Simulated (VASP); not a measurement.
# Li3H2 (P-6m2) in VASP: relaxation of cell and atoms with PBE

Aim: the relaxation of cell and atoms of Li3H2 with PBE.

Everything below comes from runs of VASP 6.6.1. Logs are shortened: lines on timing, memory, paths and dates and some standing lists are left out, and cuts for length are marked.

### Step 1. The cell of the first run

Symmetry: P-6m2, No. 187, hexagonal system. The conventional cell has a = 3.520 Å, b = 3.520 Å, c = 4.322 Å, α = 90.00°, β = 90.00°, γ = 120.00°. Within 2.8 Å of Li (site symmetry 3m) lie 5 Li at 2.12 to 2.31 Å and 6 H at 2.29 to 2.31 Å. Li (site symmetry -6m2) has 5 H at 2.03 to 2.16 Å and 6 Li at 2.31 Å within 2.7 Å. Within 3.0 Å of H (site symmetry -6m2) lie 8 Li at 2.16 to 2.29 Å and 6 H at 2.97 Å. Within 2.7 Å of H (site symmetry -6m2) lie 9 Li at 2.03 to 2.31 Å.

The cell was generated, and may not be a known phase.

### Step 2. Relaxation of cell and atoms, PBE

File INCAR:

```
SYSTEM = Li3H2
  PREC = Accurate
  ENCUT = 750
  EDIFF = 1E-7
  ISMEAR = 0
  SIGMA = 0.2
  LREAL = .False.
  LASPH = .True.
  NELM = 120
  ALGO = Normal
  ISIF = 3
  LWAVE = .False.
  LCHARG = .False.
  GGA = PE
  IBRION = 2
  NSW = 36
  EDIFFG = -0.08
  GGA_COMPAT = .False.
  NELMIN = 4
```

File KPOINTS:

```
Automatic mesh
0
Gamma
  5 5 4
  0 0 0
```

File POSCAR:

```
Li3H2
1.0
    3.5198252600      0.0000000000      0.0000000000
   -1.7599126300      3.0482580900      0.0000000000
    0.0000000000      0.0000000000      4.3222178700
Li H
3 2
Direct
    0.0000000000      0.0000000000      0.7454000100
    0.0000000000      0.0000000000      0.2545999900
    0.6666666700      0.3333333300      0.0000000000
    0.6666666700      0.3333333300      0.5000000000
    0.3333333300      0.6666666700      0.0000000000
```

Potentials or basis: VASP PAW PBE potentials, release 64 (Li_sv, H).

Run with:

```
$ cat potpaw_PBE.64/Li_sv/POTCAR potpaw_PBE.64/H/POTCAR > POTCAR
$ mpirun -np 1 vasp_std > vasp.out
```

OUTCAR:

```text
SYSTEM = Li3H2
   PREC = Accurate
   ENCUT = 750
   EDIFF = 1E-7
   ISMEAR = 0
   LREAL = .False.
   LASPH = .True.
   NELM = 120
   ISIF = 3
   GGA = PE
   IBRION = 2
   NSW = 36
   EDIFFG = -0.08
   NELMIN = 4

 ion  position               nearest neighbor table
   1  0.000  0.000  0.745-   2 2.12   2 2.20   3 2.31   3 2.31   3 2.31
   2  0.000  0.000  0.255-   1 2.12   1 2.20   3 2.31   3 2.31   3 2.31
   3  0.667  0.333  0.000-   1 2.31   2 2.31   1 2.31   2 2.31   1 2.31   2 2.31
   4  0.667  0.333  0.500-
   5  0.333  0.667  0.000-

  LATTYP: Found a hexagonal cell.
 ALAT       =     3.5198252600
 C/A-ratio  =     1.2279637626

  Lattice vectors:

 A1 = (   3.5198252600,   0.0000000000,   0.0000000000)
 A2 = (  -1.7599126300,   3.0482580900,   0.0000000000)
 A3 = (   0.0000000000,   0.0000000000,   4.3222178700)

Analysis of symmetry for initial positions (statically):
=====================================================================
 Subroutine PRICEL returns:
 Original cell was already a primitive cell.

 Routine SETGRP: Setting up the symmetry group for a
 hexagonal supercell.

 Subroutine GETGRP returns: Found 12 space group operations
 (whereof 12 operations were pure point group operations)
 out of a pool of 24 trial point group operations.

The static configuration has the point symmetry D_3h.

Analysis of symmetry for dynamics (positions and initial velocities):
=====================================================================
 Subroutine PRICEL returns:
 Original cell was already a primitive cell.

 Routine SETGRP: Setting up the symmetry group for a
 hexagonal supercell.

 Subroutine GETGRP returns: Found 12 space group operations
 (whereof 12 operations were pure point group operations)
 out of a pool of 24 trial point group operations.

The dynamic configuration has the point symmetry D_3h.

 Subroutine INISYM returns: Found 12 space group operations
 (whereof 12 operations are pure point group operations),
 and found     1 'primitive' translations

----------------------------------------------------------------------------------------

                                     Primitive cell

  volume of cell :      46.3745

  direct lattice vectors                    reciprocal lattice vectors
     3.519825260  0.000000000  0.000000000     0.284105013  0.164028106  0.000000000
    -1.759912630  3.048258090  0.000000000     0.000000000  0.328056211  0.000000000
     0.000000000  0.000000000  4.322217870     0.000000000  0.000000000  0.231362701

  length of vectors
     3.519825260  3.519825258  4.322217870     0.328056211  0.328056211  0.231362701

  position of ions in fractional coordinates (direct lattice)
     0.000000000  0.000000000  0.745400010
     0.000000000  0.000000000  0.254599990
     0.666666670  0.333333330  0.000000000
     0.666666670  0.333333330  0.500000000
     0.333333330  0.666666670  0.000000000

  ion indices of the primitive-cell ions
   primitive index   ion index
                 1           1
                 2           2
                 3           3
                 4           4
                 5           5

----------------------------------------------------------------------------------------

 KPOINTS: Automatic mesh

Automatic generation of k-mesh.
 Grid dimensions read from file:
 generate k-points for:    5    5    4

 Generating k-lattice:

  Cartesian coordinates                     Fractional coordinates (reciprocal lattice)
     0.056821003  0.032805621  0.000000000     0.200000000 -0.000000000  0.000000000
     0.000000000  0.065611242  0.000000000     0.000000000  0.200000000  0.000000000
     0.000000000  0.000000000  0.057840675     0.000000000  0.000000000  0.250000000

  Length of vectors
     0.065611242  0.065611242  0.057840675

  Shift w.r.t. Gamma in fractional coordinates (k-lattice)
     0.000000000  0.000000000  0.000000000

 Subroutine IBZKPT returns following result:
 ===========================================

 Found     15 irreducible k-points:

 Following reciprocal coordinates:
            Coordinates               Weight
  0.000000  0.000000  0.000000      1.000000
  0.200000 -0.000000  0.000000      6.000000
  0.400000 -0.000000  0.000000      6.000000
  0.200000  0.200000  0.000000      6.000000
  0.400000  0.200000  0.000000      6.000000
  0.000000  0.000000  0.250000      2.000000
  0.200000 -0.000000  0.250000     12.000000
  0.400000 -0.000000  0.250000     12.000000
  0.200000  0.200000  0.250000     12.000000
  0.400000  0.200000  0.250000     12.000000
  0.000000  0.000000  0.500000      1.000000
  0.200000 -0.000000  0.500000      6.000000
  0.400000 -0.000000  0.500000      6.000000
  0.200000  0.200000  0.500000      6.000000
  0.400000  0.200000  0.500000      6.000000
   k-points           NKPTS =     15   k-points in BZ     NKDIM =     15   number of bands    NBANDS=      9
   number of dos      NEDOS =    301   number of ions     NIONS =      5
   total plane-waves  NPLWV =  40960
   dimension x,y,z NGX =    32 NGY =   32 NGZ =   40
   dimension x,y,z NGXF=    64 NGYF=   64 NGZF=   80
   ions per type =               3   2
   NGX,Y,Z   is equivalent  to a cutoff of  15.11, 15.11, 15.39 a.u.
   NGXF,Y,Z  is equivalent  to a cutoff of  30.23, 30.23, 30.77 a.u.
 SYSTEM =  Li3H2
   PREC   = accura    normal or accurate (medium, high low for compatibility)
   ISTART =      0    job   : 0-new  1-cont  2-samecut
   ICHARG =      2    charge: 1-file 2-atom 10-const
   ISPIN  =      1    spin polarized calculation?
   LNONCOLLINEAR =      F non collinear calculations
   LSORBIT =      F    spin-orbit coupling
   LASPH  =      T    aspherical Exc in radial PAW
   ENCUT  =  750.0 eV  55.12 Ry    7.42 a.u.   7.86  7.86  9.65*2*pi/ulx,y,z
   NELM   =    120;   NELMIN=  4; NELMDL= -5     # of ELM steps
   EDIFF  = 0.1E-06   stopping-criterion for ELM
   LREAL  =      F    real-space projection
   EDIFFG = -.8E-01   stopping-criterion for IOM
   NSW    =     36    number of steps for IOM
   IBRION =      2    ionic relax: 0-MD 1-quasi-New 2-CG
   NFREE  =      1    steps in history (QN), initial steepest desc. (CG)
   ISIF   =      3    stress and relaxation
   ISYM   =      2    0-nonsym 1-usesym 2-fastsym
   POTIM  = 0.5000    time-step for ionic-motion
   TEBEG  =    0.0;   TEEND  =   0.0 temperature during run
   PSTRESS=    0.0 pullay stress
   NELECT =      11.0000    total number of electrons
   NUPDOWN=      -1.0000    fix difference up-down
   EMIN   =  10.00;   EMAX   =-10.00  energy-range for DOS
   EFERMI =   0.00;   METHOD = LEGACY
   ISMEAR =     0;   SIGMA  =   0.20  broadening in eV -4-tet -1-fermi 0-gaus
   EFERMI_NEDOS =   21; number of points for ismear=-14 and -15
   IALGO  =     38    algorithm
   IMIX   =      4    mixing-type and parameters
     AMIX     =   0.40;   BMIX     =  1.00
     AMIX_MAG =   1.60;   BMIX_MAG =  1.00
  volume/ion in A,a.u.               =       9.27        62.59
  Fermi-wavevector in a.u.,A,eV,Ry     =   1.013396  1.915041 13.972798  1.026972
  Thomas-Fermi vector in A             =   2.146562
   LORBIT       =      0    0 simple, 1 ext, 2 COOP (PROOUT), +10 PAW based schemes
   GGA     = PE    functional components
   LHFCALC =     F    Hartree Fock is set to
   AEXX    =    0.0000 exact exchange contribution
   IVDW    =     0    specifies the selected vdW correction
   LEPSILON=     F    determine dielectric tensor
   LRPA    =     F    only Hartree local field effects (RPA)
 conjugate gradient relaxation of ions
 non-spin polarized calculation
 Gauss-broadening in eV      SIGMA  =   0.20
  energy-cutoff  :      750.00
  volume of cell :       46.37
 maximum number of plane-waves:      2173
 NGX is ok and might be reduce to    32

--------------------------------------- Ionic step        1  -------------------------------------------

 number of electron      10.9999998 magnetization

 Free energy of the ion-electron system (eV)
  ---------------------------------------------------
  ext. energy  EPLUGINS =         0.00000000
  ---------------------------------------------------
  free energy    TOTEN  =       -11.04515412 eV

  energy without entropy =      -11.02208103  energy(sigma->0) =      -11.03361757

------------------------ aborting loop because EDIFF is reached ----------------------------------------

  FORCE on cell =-STRESS in cart. coord.  units (eV):
  Direction    XX          YY          ZZ          XY          YZ          ZX
  --------------------------------------------------------------------------------------
  -------------------------------------------------------------------------------------
  Total        0.4752512      0.4752512      5.6815696      0.0000000      0.0000000      0.0000000
  in kB       16.4192863     16.4192863    196.2905612      0.0000000      0.0000000      0.0000000
  external PRESSURE =      76.3763779 kB  Pullay stress =       0.0000000 kB
[... 98 lines left out ...]
  FREE ENERGIE OF THE ION-ELECTRON SYSTEM (eV)
  ---------------------------------------------------
  free  energy   TOTEN  =       -11.6174820365 eV

  energy  without entropy=      -11.6008864108  energy(sigma->0) =      -11.60918422

 E-fermi :   2.0503     XC(G=0):  -7.7212

 val. band max:        1.9649015643   @ k =   0.4000  -0.0000   0.0000
 cond. band min:       2.2607327088   @ k =   0.4000  -0.0000   0.2500
 fundamental gap:      0.2958311445
 Fermi energy:         2.0502677186

 k-point     1 :       0.0000    0.0000    0.0000
  band No.  band energies     occupation
      1     -45.7622      2.00000
      2     -45.7508      2.00000
      3     -44.7721      2.00000
      4      -4.8285      2.00000
      5      -3.9194      2.00000
      6      -0.4132      2.00000
      7       4.6318      0.00000
      8       6.3344      0.00000
      9      11.6153      0.00000
[... 157 lines left out ...]
 k-point    15 :       0.4000    0.2000    0.5000
  band No.  band energies     occupation
      1     -45.7492      2.00000
      2     -45.7287      2.00000
      3     -44.7504      2.00000
      4      -2.3584      2.00000
      5      -1.7242      2.00000
      6       2.9810      0.00000
      7       2.9953      0.00000
      8       4.4427      0.00000
      9       5.6090      0.00000

[... ionic steps 4 to 11 ...]

--------------------------------------- Ionic step       12  -------------------------------------------

 number of electron      11.0000013 magnetization

------------------------ aborting loop because EDIFF is reached ----------------------------------------

  FORCE on cell =-STRESS in cart. coord.  units (eV):
  Direction    XX          YY          ZZ          XY          YZ          ZX
  --------------------------------------------------------------------------------------
  -------------------------------------------------------------------------------------
  Total        0.1790513      0.1790513     -0.1210462      0.0000000      0.0000000      0.0000000
  in kB        5.8219227      5.8219227     -3.9358652      0.0000000      0.0000000      0.0000000
  external PRESSURE =       2.5693267 kB  Pullay stress =       0.0000000 kB
[... 63 lines left out ...]
  energy  without entropy=      -12.8511490989  energy(sigma->0) =      -12.85901200

--------------------------------------- Ionic step       14  -------------------------------------------

 number of electron      11.0000028 magnetization

 Free energy of the ion-electron system (eV)
  ---------------------------------------------------
  ext. energy  EPLUGINS =         0.00000000
  ---------------------------------------------------
  free energy    TOTEN  =       -12.86884955 eV

  energy without entropy =      -12.85277250  energy(sigma->0) =      -12.86081103

 E-fermi :   2.7827     XC(G=0):  -8.1415

 val. band max:        2.6811684636   @ k =   0.4000  -0.0000   0.0000
 cond. band min:       2.9967521145   @ k =   0.4000  -0.0000   0.2500
 fundamental gap:      0.3155836510
 Fermi energy:         2.7827274657

 k-point     1 :       0.0000    0.0000    0.0000
  band No.  band energies     occupation
      1     -44.9860      2.00000
      2     -44.9433      2.00000
      3     -43.8489      2.00000
      4      -4.9553      2.00000
      5      -3.6514      2.00000
      6       0.1377      2.00000
      7       5.9131      0.00000
      8       8.1591      0.00000
      9      13.0990      0.00000
[... 198 lines left out ...]
  FREE ENERGIE OF THE ION-ELECTRON SYSTEM (eV)
  ---------------------------------------------------
  free  energy   TOTEN  =       -12.8688495540 eV

  energy  without entropy=      -12.8527724982  energy(sigma->0) =      -12.86081103

 reached required accuracy - stopping structural energy minimisation
```

It took 2 min on 1 thread of Intel Xeon (Emerald Rapids), shared host; peak memory 0.19 GiB.

What came out:

```yaml
Free_energy: -12.8688 eV
Relaxed_volume: 9.92 Å³/atom
Relaxed_cell: a = 2.911 Å, b = 2.911 Å, c = 6.759 Å, α = 90.00°, β = 90.00°, γ = 120.00°
Space_group_after_relaxing_to_0.1_Å: P-6m2 (No. 187)
Energy_gained_by_relaxing: 364.7 meV/atom
Ionic_steps: 14
Pressure_after_relaxing: 0.1 GPa
Largest_force_after_relaxing: 0.024 eV/Å
Band_gap_on_the_k_mesh: zero (an odd number of electrons rules out a gap without spin polarisation)
```

Forces on the atoms (eV/Å):
```
Li   0.000  0.000 -0.024
Li   0.000  0.000  0.024
Li   0.000  0.000  0.000
H    0.000  0.000  0.000
H    0.000  0.000  0.000
```

Step by step:
```csv
step,energy change (eV),largest force (eV/Å),pressure (GPa),volume (Å³)
1,0.0000,1.1914,7.64,46.37
2,-0.3508,0.3851,4.07,49.37
3,-0.5723,0.3994,0.73,53.73
4,-0.5139,1.2180,-2.59,62.77
5,-0.9343,0.3911,-3.75,64.62
6,-1.0205,0.7002,-7.65,66.12
7,-1.2613,0.2363,-5.32,65.80
8,-1.3294,0.5565,-6.81,66.26
9,-1.3424,0.4344,-6.09,66.10
10,-1.6160,0.4909,-4.77,57.29
11,-1.6160,0.4907,-4.78,57.32
12,-1.8217,0.0978,0.26,49.27
13,-1.8217,0.0890,0.36,49.15
14,-1.8237,0.0245,0.10,49.60
```

Final structure:
```cif
data_structure
_symmetry_space_group_name_H-M 'P 1'
_symmetry_Int_Tables_number 1
_cell_length_a 2.9109
_cell_length_b 2.9109
_cell_length_c 6.7593
_cell_angle_alpha 90.000
_cell_angle_beta 90.000
_cell_angle_gamma 120.000
_cell_volume 49.60
loop_
_atom_site_label
_atom_site_type_symbol
_atom_site_fract_x
_atom_site_fract_y
_atom_site_fract_z
_atom_site_occupancy
Li1 Li 0.00000 0.00000 0.67717 1
Li2 Li 0.00000 0.00000 0.32283 1
Li3 Li 0.66667 0.33333 0.00000 1
H1 H 0.66667 0.33333 0.50000 1
H2 H 0.33333 0.66667 0.00000 1
```

Caveat: the k points lie up to 0.50 Å⁻¹ apart in the final cell, too coarse for converged energies and pressures of a metal; a cell axis changed by over 15 % at a fixed basis, so the end point is rough.

The gap in the log of VASP goes by the Fermi energy; the results here count the filled bands.